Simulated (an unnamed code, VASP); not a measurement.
## One calculation of TiSe3, two programs

```
CELL_PARAMETERS angstrom
5.64985 0.00000 0.00000
-2.82493 4.89292 0.00000
0.00000 0.00000 3.48770
ATOMIC_POSITIONS crystal
Ti 0.00000 0.00000 0.50000
Se 0.66745 0.00000 0.00000
Se 0.00000 0.66745 0.00000
Se 0.33255 0.33255 0.00000
```

Alike in both runs: functional PBE; k mesh 6 × 6 × 6; occupations gaussian, width 0.1 eV; no spin polarisation.

The unnamed code relaxed the structure, and its values are those at the end. VASP's run is a single point on that final structure, the one shown.

```csv
,VASP,unnamed code
version,VASP 6.6.1,unnamed code
potentials or method,"VASP PAW PBE potentials, release 64 (Ti_sv, Se)","scalar-relativistic, plane waves, PAW"
plane-wave cutoff (eV),520,420
valence electrons in the cell,30,60
```

```csv
,VASP,unnamed code,unnamed code less VASP
gap on the k mesh at the Fermi level (eV),none,none,-
pressure (GPa),0.1,0.0,-0.09
rms of the force components (eV/Å),0.004,0.002,-0.0025
```

A gap of «none» marks a metal or a gap that the smearing closes. VASP's potentials hold 30 valence electrons a cell and the unnamed code's 60, so a difference there can come from the potentials and not from the codes.

How long it took:

- unnamed code: 51 s of wall time on 1 thread of an Intel Xeon at 2.5 GHz (Skylake/Cascade Lake), started by `dft run input.yaml --threads 1 --pin off --max-ram 2560MiB --backend cpu --events-out ev --progress --plain --runs-dir out`.

Each time is that of a single run on a shared host, so it is rough. The unnamed code's time covers its whole relaxation, of 4 steps. The unnamed code was a development build.
